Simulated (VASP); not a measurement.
Write the native input for VASP 6.6.1 that does the following.

```yaml
Task: single point
Functional: PBE
Potentials_or_basis: VASP PAW PBE potentials, release 64 (Al, O)
Cutoff: 520 eV
k_mesh: 6 × 6 × 1
Occupations: gaussian, width 0.05 eV
Spin: no spin polarisation
Dipole_correction: yes
Further_INCAR_settings: ALGO = Normal; EDIFF = 1e-06; NBANDS = 39; NELMDL = -8
```

The structure of AlO lies in POSCAR:

```
AlO
1.0
    4.8087094082      0.0000000000      0.0000000000
   -2.4043547041      4.1644645069      0.0000000000
    0.0000000000      0.0000000000     21.8682572910
Al O
6 6
Direct
    0.3333333333      0.6666666667      0.3886912380
    0.0000000000      0.0000000000      0.4112700321
    0.6666666667      0.3333333333      0.4887106030
    0.3333333333      0.6666666667      0.5121362413
    0.0000000000      0.0000000000      0.5894813436
    0.6666666667      0.3333333333      0.6157714678
    0.3333333333      0.3604951511      0.4499903175
    0.6395048489      0.9728381822      0.4499903175
    0.0271618178      0.6666666667      0.4499903175
    0.6629487734      0.6394705534      0.5500578144
    0.3605294466      0.0234782201      0.5500578144
    0.9765217799      0.3370512266      0.5500578144
```

One way to write it, as run:

INCAR

```
SYSTEM = AlO
PREC = Accurate
ENCUT = 520
EDIFF = 1E-6
ISMEAR = 0
SIGMA = 0.05
LREAL = .False.
LASPH = .True.
NELM = 120
ALGO = Normal
ISIF = 2
LWAVE = .False.
LCHARG = .False.
LDIPOL = .True.
IDIPOL = 3
DIPOL = 0.5 0.5 0.501
GGA = PE
NBANDS = 39
GGA_COMPAT = .False.
NELMDL = -8
```

KPOINTS

```
Automatic mesh
0
Gamma
  6 6 1
  0 0 0
```

Potentials or basis: VASP PAW PBE potentials, release 64 (Al, O).

Run with:

```bash
$ cat potpaw_PBE.64/Al/POTCAR potpaw_PBE.64/O/POTCAR > POTCAR
$ mpirun -np 1 vasp_std > vasp.out
```

Results of the run:

* Largest force: 0.651 eV/Å
* Band gap on the k mesh: zero (bands 27 and 28 overlap by 2.78 eV)

Run time: 4 min on 1 thread of Intel Xeon 8481C, on a shared host, peak memory 0.54 GiB.
